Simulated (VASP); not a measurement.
# MoS2 (P6_3/mmc) in VASP: single point with PBE+D3(BJ)

Aim: the single point of MoS2 with PBE+D3(BJ).

All numbers are computed with VASP 6.6.1; they aren't measurements. Logs are shortened: lines on timing, memory, paths and dates and some standing lists are left out, and cuts for length are marked.

**1. The cell of the first run**

It takes space group P6_3/mmc (No. 194, hexagonal). The conventional cell has a = 3.161 Å, b = 3.161 Å, c = 12.384 Å, α = 90.00°, β = 90.00°, γ = 120.00°. Mo (site symmetry -6m2) has 6 S at 2.40 Å and 6 Mo at 3.16 Å within 3.2 Å. S (site symmetry 3m) has 3 Mo at 2.40 Å and 7 S at 3.13 to 3.16 Å within 3.2 Å.

**2. Single point, PBE+D3(BJ)**

Input file INCAR:

```
ALGO = Normal
EDIFF = 1E-6
ENCUT = 520
GGA = PE
ISIF = 2
ISMEAR = 0
IVDW = 12
LASPH = True
LCHARG = False
LREAL = Auto
LWAVE = False
NBANDS = 122
NELM = 60
PREC = Accurate
SIGMA = 0.01
```

Input file KPOINTS:

```
k-points
0
Gamma
  4 4 2
```

Input file POSCAR:

```
MoS2
1.0
    6.3225532518      0.0000000000      0.0000000000
   -3.1612766259      5.4754917328      0.0000000000
    0.0000000000      0.0000000000     12.3842915501
Mo S
8 16
Direct
    0.1666666667      0.3333333333      0.2500000000
    0.3333333333      0.1666666667      0.7500000000
    0.1666666667      0.8333333333      0.2500000000
    0.3333333333      0.6666666667      0.7500000000
    0.6666666667      0.3333333333      0.2500000000
    0.8333333333      0.1666666667      0.7500000000
    0.6666666667      0.8333333333      0.2500000000
    0.8333333333      0.6666666667      0.7500000000
    0.1666666667      0.3333333333      0.6236241647
    0.3333333333      0.1666666667      0.1236241647
    0.1666666667      0.3333333333      0.8763758353
    0.3333333333      0.1666666667      0.3763758353
    0.1666666667      0.8333333333      0.6236241647
    0.3333333333      0.6666666667      0.1236241647
    0.1666666667      0.8333333333      0.8763758353
    0.3333333333      0.6666666667      0.3763758353
    0.6666666667      0.3333333333      0.6236241647
    0.8333333333      0.1666666667      0.1236241647
    0.6666666667      0.3333333333      0.8763758353
    0.8333333333      0.1666666667      0.3763758353
    0.6666666667      0.8333333333      0.6236241647
    0.8333333333      0.6666666667      0.1236241647
    0.6666666667      0.8333333333      0.8763758353
    0.8333333333      0.6666666667      0.3763758353
```

Potentials or basis: VASP PAW PBE potentials, release 64 (Mo_sv, S).

Started as:

```sh
> cat potpaw_PBE.64/Mo_sv/POTCAR potpaw_PBE.64/S/POTCAR > POTCAR
> mpirun -np 1 vasp_std > vasp.out
```

OUTCAR:

```text
EDIFF = 1E-6
   ENCUT = 520
   GGA = PE
   ISIF = 2
   ISMEAR = 0
   IVDW = 12
   LASPH = True
   LREAL = Auto
   NELM = 60
   PREC = Accurate
 IVDW          = 12

 ion  position               nearest neighbor table
   1  0.167  0.333  0.250-  10 2.40  12 2.40  14 2.40  16 2.40  18 2.40  20 2.40   3 3.16   7 3.16
                             3 3.16   7 3.16   5 3.16   5 3.16
   2  0.333  0.167  0.750-   9 2.40  11 2.40  13 2.40  15 2.40  17 2.40  19 2.40   4 3.16   8 3.16
                             4 3.16   8 3.16   6 3.16   6 3.16
   3  0.167  0.833  0.250-  14 2.40  16 2.40  10 2.40  12 2.40  22 2.40  24 2.40   1 3.16   5 3.16
                             1 3.16   5 3.16   7 3.16   7 3.16
   4  0.333  0.667  0.750-  13 2.40  15 2.40   9 2.40  11 2.40  21 2.40  23 2.40   2 3.16   6 3.16
                             2 3.16   6 3.16   8 3.16   8 3.16
   5  0.667  0.333  0.250-  18 2.40  20 2.40  22 2.40  24 2.40  10 2.40  12 2.40   3 3.16   7 3.16
                             7 3.16   3 3.16   1 3.16   1 3.16
   6  0.833  0.167  0.750-  17 2.40  19 2.40  21 2.40  23 2.40   9 2.40  11 2.40   4 3.16   8 3.16
                             8 3.16   4 3.16   2 3.16   2 3.16
   7  0.667  0.833  0.250-  22 2.40  24 2.40  18 2.40  20 2.40  14 2.40  16 2.40   1 3.16   5 3.16
                             5 3.16   1 3.16   3 3.16   3 3.16
   8  0.833  0.667  0.750-  21 2.40  23 2.40  17 2.40  19 2.40  13 2.40  15 2.40   2 3.16   6 3.16
                             6 3.16   2 3.16   4 3.16   4 3.16
   9  0.167  0.333  0.624-   2 2.40   4 2.40   6 2.40
  10  0.333  0.167  0.124-   1 2.40   3 2.40   5 2.40
  11  0.167  0.333  0.876-   2 2.40   4 2.40   6 2.40
  12  0.333  0.167  0.376-   1 2.40   3 2.40   5 2.40
  13  0.167  0.833  0.624-   4 2.40   2 2.40   8 2.40
  14  0.333  0.667  0.124-   3 2.40   1 2.40   7 2.40
[... 8 lines left out ...]
  23  0.667  0.833  0.876-   8 2.40   6 2.40   4 2.40
  24  0.833  0.667  0.376-   7 2.40   5 2.40   3 2.40

  LATTYP: Found a hexagonal cell.
 ALAT       =     6.3225532518
 C/A-ratio  =     1.9587484766

  Lattice vectors:

 A1 = (   6.3225532518,   0.0000000000,   0.0000000000)
 A2 = (  -3.1612766259,   5.4754917328,   0.0000000000)
 A3 = (   0.0000000000,   0.0000000000,  12.3842915501)

Analysis of symmetry for initial positions (statically):
=====================================================================
 Subroutine PRICEL returns following result:

  LATTYP: Found a hexagonal cell.
 ALAT       =     3.1612766259
 C/A-ratio  =     3.9174969532

  Lattice vectors:

 A1 = (   3.1612766259,   0.0000000000,   0.0000000000)
 A2 = (  -1.5806383129,   2.7377458664,   0.0000000000)
 A3 = (   0.0000000000,   0.0000000000,  12.3842915501)

   4 primitive cells build up your supercell.

 Routine SETGRP: Setting up the symmetry group for a
 hexagonal supercell.

 Subroutine GETGRP returns: Found 24 space group operations
 (whereof 12 operations were pure point group operations)
 out of a pool of 24 trial point group operations.

The static configuration has the point symmetry D_3d.
 The point group associated with its full space group is D_6h.

Analysis of symmetry for dynamics (positions and initial velocities):
=====================================================================
 Subroutine PRICEL returns following result:

  LATTYP: Found a hexagonal cell.
 ALAT       =     3.1612766259
 C/A-ratio  =     3.9174969532

  Lattice vectors:

 A1 = (   3.1612766259,   0.0000000000,   0.0000000000)
 A2 = (  -1.5806383129,   2.7377458664,   0.0000000000)
 A3 = (   0.0000000000,   0.0000000000,  12.3842915501)

   4 primitive cells build up your supercell.

 Routine SETGRP: Setting up the symmetry group for a
 hexagonal supercell.

 Subroutine GETGRP returns: Found 24 space group operations
 (whereof 12 operations were pure point group operations)
 out of a pool of 24 trial point group operations.

The dynamic configuration has the point symmetry D_3d.
 The point group associated with its full space group is D_6h.

 Subroutine INISYM returns: Found 24 space group operations
 (whereof 12 operations are pure point group operations),
 and found     4 'primitive' translations

----------------------------------------------------------------------------------------

                                     Primitive cell

  volume of cell :     107.1832

  direct lattice vectors                    reciprocal lattice vectors
     3.161276626  0.000000000  0.000000000     0.316327901  0.182631999  0.000000000
    -1.580638313  2.737745866  0.000000000     0.000000000  0.365263998  0.000000000
     0.000000000  0.000000000 12.384291550     0.000000000  0.000000000  0.080747453

  length of vectors
     3.161276626  3.161276626 12.384291550     0.365263998  0.365263998  0.080747453

  position of ions in fractional coordinates (direct lattice)
     0.333333333  0.666666667  0.250000000
     0.666666667  0.333333333  0.750000000
     0.333333333  0.666666667  0.623624165
     0.666666667  0.333333333  0.123624165
     0.333333333  0.666666667  0.876375835
     0.666666667  0.333333333  0.376375835

  ion indices of the primitive-cell ions
   primitive index   ion index
                 1           1
                 2           2
                 3           9
                 4          10
                 5          11
                 6          12

----------------------------------------------------------------------------------------

 KPOINTS: k-points

Automatic generation of k-mesh.
 Grid dimensions read from file:
 generate k-points for:    4    4    2

 Generating k-lattice:

  Cartesian coordinates                     Fractional coordinates (reciprocal lattice)
     0.039540988  0.022829000  0.000000000     0.250000000  0.000000000  0.000000000
     0.000000000  0.045658000  0.000000000     0.000000000  0.250000000  0.000000000
     0.000000000  0.000000000  0.040373727     0.000000000  0.000000000  0.500000000

  Length of vectors
     0.045658000  0.045658000  0.040373727

  Shift w.r.t. Gamma in fractional coordinates (k-lattice)
     0.000000000  0.000000000  0.000000000

 Subroutine IBZKPT returns following result:
 ===========================================

 Found      8 irreducible k-points:

 Following reciprocal coordinates:
            Coordinates               Weight
  0.000000  0.000000  0.000000      1.000000
  0.250000 -0.000000  0.000000      6.000000
  0.500000 -0.000000  0.000000      3.000000
  0.250000  0.250000  0.000000      6.000000
  0.000000  0.000000  0.500000      1.000000
  0.250000 -0.000000  0.500000      6.000000
  0.500000 -0.000000  0.500000      3.000000
  0.250000  0.250000  0.500000      6.000000
   k-points           NKPTS =      8   k-points in BZ     NKDIM =      8   number of bands    NBANDS=    122
   number of dos      NEDOS =    301   number of ions     NIONS =     24
   total plane-waves  NPLWV = 221184
   dimension x,y,z NGX =    48 NGY =   48 NGZ =   96
   dimension x,y,z NGXF=    96 NGYF=   96 NGZF=  192
   ions per type =               8  16
   NGX,Y,Z   is equivalent  to a cutoff of  12.62, 12.62, 12.89 a.u.
   NGXF,Y,Z  is equivalent  to a cutoff of  25.24, 25.24, 25.77 a.u.
 SYSTEM =  unknown system
   PREC   = accura    normal or accurate (medium, high low for compatibility)
   ISTART =      0    job   : 0-new  1-cont  2-samecut
   ICHARG =      2    charge: 1-file 2-atom 10-const
   ISPIN  =      1    spin polarized calculation?
   LNONCOLLINEAR =      F non collinear calculations
   LSORBIT =      F    spin-orbit coupling
   LASPH  =      T    aspherical Exc in radial PAW
   ENCUT  =  520.0 eV  38.22 Ry    6.18 a.u.  11.76 11.76 23.03*2*pi/ulx,y,z
   NELM   =     60;   NELMIN=  2; NELMDL= -5     # of ELM steps
   EDIFF  = 0.1E-05   stopping-criterion for ELM
   LREAL  =      T    real-space projection
   EDIFFG = 0.1E-04   stopping-criterion for IOM
   NSW    =      0    number of steps for IOM
   IBRION =     -1    ionic relax: 0-MD 1-quasi-New 2-CG
   NFREE  =      0    steps in history (QN), initial steepest desc. (CG)
   ISIF   =      2    stress and relaxation
   ISYM   =      2    0-nonsym 1-usesym 2-fastsym
   POTIM  = 0.5000    time-step for ionic-motion
   TEBEG  =    0.0;   TEEND  =   0.0 temperature during run
   PSTRESS=    0.0 pullay stress
   NELECT =     208.0000    total number of electrons
   NUPDOWN=      -1.0000    fix difference up-down
   EMIN   =  10.00;   EMAX   =-10.00  energy-range for DOS
   EFERMI =   0.00;   METHOD = LEGACY
   ISMEAR =     0;   SIGMA  =   0.01  broadening in eV -4-tet -1-fermi 0-gaus
   EFERMI_NEDOS =   21; number of points for ismear=-14 and -15
   IALGO  =     38    algorithm
   IMIX   =      4    mixing-type and parameters
     AMIX     =   0.40;   BMIX     =  1.00
     AMIX_MAG =   1.60;   BMIX_MAG =  1.00
  volume/ion in A,a.u.               =      17.86       120.55
  Fermi-wavevector in a.u.,A,eV,Ry     =   1.286373  2.430893 22.514325  1.654756
  Thomas-Fermi vector in A             =   2.418452
   LORBIT       =      0    0 simple, 1 ext, 2 COOP (PROOUT), +10 PAW based schemes
   GGA     = PE    functional components
   LHFCALC =     F    Hartree Fock is set to
   AEXX    =    0.0000 exact exchange contribution
   IVDW    =    12    specifies the selected vdW correction
   LEPSILON=     F    determine dielectric tensor
   LRPA    =     F    only Hartree local field effects (RPA)
 non-spin polarized calculation
 Gauss-broadening in eV      SIGMA  =   0.01
  energy-cutoff  :      520.00
  volume of cell :      428.73
 maximum number of plane-waves:     11590
 NGX is ok and might be reduce to    48

 number of electron     207.9999985 magnetization

 Free energy of the ion-electron system (eV)
  ---------------------------------------------------
  ext. energy  EPLUGINS =         0.00000000
  ---------------------------------------------------
  free energy    TOTEN  =      -174.47148230 eV

  energy without entropy =     -174.47148230  energy(sigma->0) =     -174.47148230

 E-fermi :   7.6335     XC(G=0): -10.8061

 val. band max:        7.4533254229   @ k =   0.0000   0.0000   0.0000
 cond. band min:       8.4809539432   @ k =   0.2500   0.2500   0.0000
 fundamental gap:      1.0276285203
 Fermi energy:         7.6335304875

 k-point     1 :       0.0000    0.0000    0.0000
  band No.  band energies     occupation
      1     -54.0158      2.00000
      2     -54.0158      2.00000
      3     -53.9748      2.00000
      4     -53.9748      2.00000
      5     -53.9748      2.00000
      6     -53.9748      2.00000
[... 108 lines left out ...]
    115       9.6135      0.00000
    116       9.6397      0.00000

 k-point     2 :       0.2500   -0.0000    0.0000
  band No.  band energies     occupation
      1     -54.0098      2.00000
      2     -54.0098      2.00000
      3     -53.9808      2.00000
      4     -53.9808      2.00000
      5     -53.9748      2.00000
      6     -53.9748      2.00000
[... 706 lines left out ...]
 k-point     8 :       0.2500    0.2500    0.5000
  band No.  band energies     occupation
      1     -53.9996      2.00000
      2     -53.9996      2.00000
      3     -53.9851      2.00000
      4     -53.9851      2.00000
      5     -53.9851      2.00000
      6     -53.9851      2.00000
[... 108 lines left out ...]
    115       9.3715      0.00000
    116       9.3715      0.00000
 [bands above 116 left out]

------------------------ aborting loop because EDIFF is reached ----------------------------------------

 Edisp (eV)  -10.16232

 E8    (eV) :    -4.0987

  FORCE on cell =-STRESS in cart. coord.  units (eV):
  Direction    XX          YY          ZZ          XY          YZ          ZX
  --------------------------------------------------------------------------------------
  -------------------------------------------------------------------------------------
  Total      -3.62047    -3.62047    -3.85369     0.00000     0.00000    -0.00000
  in kB     -13.52971   -13.52971   -14.40127     0.00000     0.00000    -0.00000
  external pressure =      -13.82 kB  Pullay stress =        0.00 kB

 VOLUME and BASIS-vectors are now :
 -----------------------------------------------------------------------------
  energy-cutoff  :      520.00
  volume of cell :      428.73
      direct lattice vectors                 reciprocal lattice vectors
     6.322553252  0.000000000  0.000000000     0.158163951  0.091315999  0.000000000
    -3.161276626  5.475491733  0.000000000     0.000000000  0.182631999  0.000000000
     0.000000000  0.000000000 12.384291550     0.000000000  0.000000000  0.080747453

 POSITION                                       TOTAL-FORCE (eV/Angst)
 -----------------------------------------------------------------------------------
      0.00000      1.82516      3.09607        -0.000000      0.000000     -0.000000
      1.58064      0.91258      9.28822         0.000000     -0.000000     -0.000000
     -1.58064      4.56291      3.09607        -0.000000      0.000000     -0.000000
     -0.00000      3.65033      9.28822         0.000000     -0.000000     -0.000000
      3.16128      1.82516      3.09607        -0.000000      0.000000     -0.000000
      4.74191      0.91258      9.28822         0.000000     -0.000000     -0.000000
[... 16 lines left out ...]
      1.58064      4.56291     10.85329         0.000000     -0.000000     -0.011735
      3.16128      3.65033      4.66115        -0.000000     -0.000000     -0.011735
 -----------------------------------------------------------------------------------
    total drift:                                0.000000     -0.000000     -0.000000

  FREE ENERGIE OF THE ION-ELECTRON SYSTEM (eV)
  ---------------------------------------------------
  free  energy   TOTEN  =      -184.6338035384 eV

  energy  without entropy=     -184.6338035384  energy(sigma->0) =     -184.63380354
```

Wall time 12 min (1 thread of Intel Xeon 8481C, shared host); peak memory 0.63 GiB.

What came out:

| Property | Result |
| --- | --- |
| Free energy | -184.6338 eV |
| Pressure | -1.4 GPa |
| Largest force | 0.012 eV/Å |
| Band gap on the k mesh | 1.03 eV |
| Dispersion energy per atom | -0.423 eV |

Forces on the atoms (eV/Å):
```
Mo   0.000  0.000  0.000
Mo   0.000  0.000  0.000
Mo   0.000  0.000  0.000
Mo   0.000  0.000  0.000
Mo   0.000  0.000  0.000
Mo   0.000  0.000  0.000
Mo   0.000  0.000  0.000
Mo   0.000  0.000  0.000
S    0.000  0.000  0.012
S    0.000  0.000  0.012
S    0.000  0.000 -0.012
S    0.000  0.000 -0.012
S    0.000  0.000  0.012
S    0.000  0.000  0.012
S    0.000  0.000 -0.012
S    0.000  0.000 -0.012
S    0.000  0.000  0.012
S    0.000  0.000  0.012
S    0.000  0.000 -0.012
S    0.000  0.000 -0.012
S    0.000  0.000  0.012
S    0.000  0.000  0.012
S    0.000  0.000 -0.012
S    0.000  0.000 -0.012
```

Stress tensor (GPa, compression positive):
```
-1.35  0.00  0.00
 0.00 -1.35  0.00
 0.00  0.00 -1.44
```

Levels at points of the mesh, in eV from the valence-band top:
| k point | band 101 | band 102 | band 103 | band 104 | band 105 | band 106 | band 107 | band 108 |
| --- | --- | --- | --- | --- | --- | --- | --- | --- |
| (0.00, 0.00, 0.00) | -1.25 | -1.22 | -1.13 | 0.00 | 1.67 | 1.67 | 1.67 | 1.71 |
| (0.50, 0.00, 0.00) | -1.20 | -1.20 | -1.10 | -1.10 | 1.25 | 1.25 | 1.29 | 1.29 |
| (0.00, 0.00, 0.50) | -1.30 | -1.30 | -0.27 | -0.27 | 1.69 | 1.69 | 1.69 | 1.69 |
| (0.50, 0.00, 0.50) | -1.15 | -1.15 | -1.15 | -1.15 | 1.54 | 1.54 | 1.54 | 1.54 |

A k mesh can miss the band edges. A hybrid or GW would open this gap; PBE tends to underestimate it.
